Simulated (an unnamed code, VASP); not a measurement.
## Sc2BP3: VASP beside the unnamed code

```
Sc B P
1.0
     4.98880    0.00000    0.00000
    -2.49440    4.32042    0.00000
     0.00000    0.00000    4.54426
Sc B P
2 1 3
Direct
  0.66667 0.33333 0.00000
  0.33333 0.66667 0.00000
  0.00000 0.00000 0.00000
  0.00000 0.50000 0.50000
  0.50000 0.50000 0.50000
  0.50000 0.00000 0.50000
```

Change from the starting cell: species swapped into the LaMn2Ni3 type (P6/mmm, No. 191).

Alike in both runs: functional PBE; k mesh 12 × 12 × 8; occupations gaussian, width 0.1 eV; no spin polarisation.

The unnamed code relaxed the structure, and its values are those at the end. VASP's run is a single point on that final structure, the one shown.

```csv
,VASP,unnamed code
version,VASP 6.6.1,unnamed code
potentials or method,"VASP PAW PBE potentials, release 64 (Sc_sv, B, P)","scalar-relativistic, plane waves, PAW"
plane-wave cutoff (eV),520,420
valence electrons in the cell,40,40
```

|  | VASP | unnamed code | unnamed code less VASP |
| --- | --- | --- | --- |
| gap on the k mesh at the Fermi level (eV) | none | none | - |
| pressure (GPa) | 0.1 | 0.0 | -0.11 |

A gap of «none» marks a metal or a gap that the smearing closes.

Cost of the runs:

|  | VASP | unnamed code |
| --- | --- | --- |
| wall time | not given | 46 s |
| run on | 1 core | 1 thread |
| processor | Intel Xeon 6975P-C (Granite Rapids) | Intel Xeon 6975P-C (Granite Rapids) |
| launch command | `mpirun -np 1 vasp_std > vasp.out` | `dft run input.yaml --threads 1 --pin off --max-ram 2560MiB --backend cpu --events-out ev --progress --plain --runs-dir out` |

Each time is that of a single run on a host shared with other jobs, which can slow it. The unnamed code's time covers its whole relaxation, of 6 steps. The unnamed code was a development build. These times show the scale of the cost.
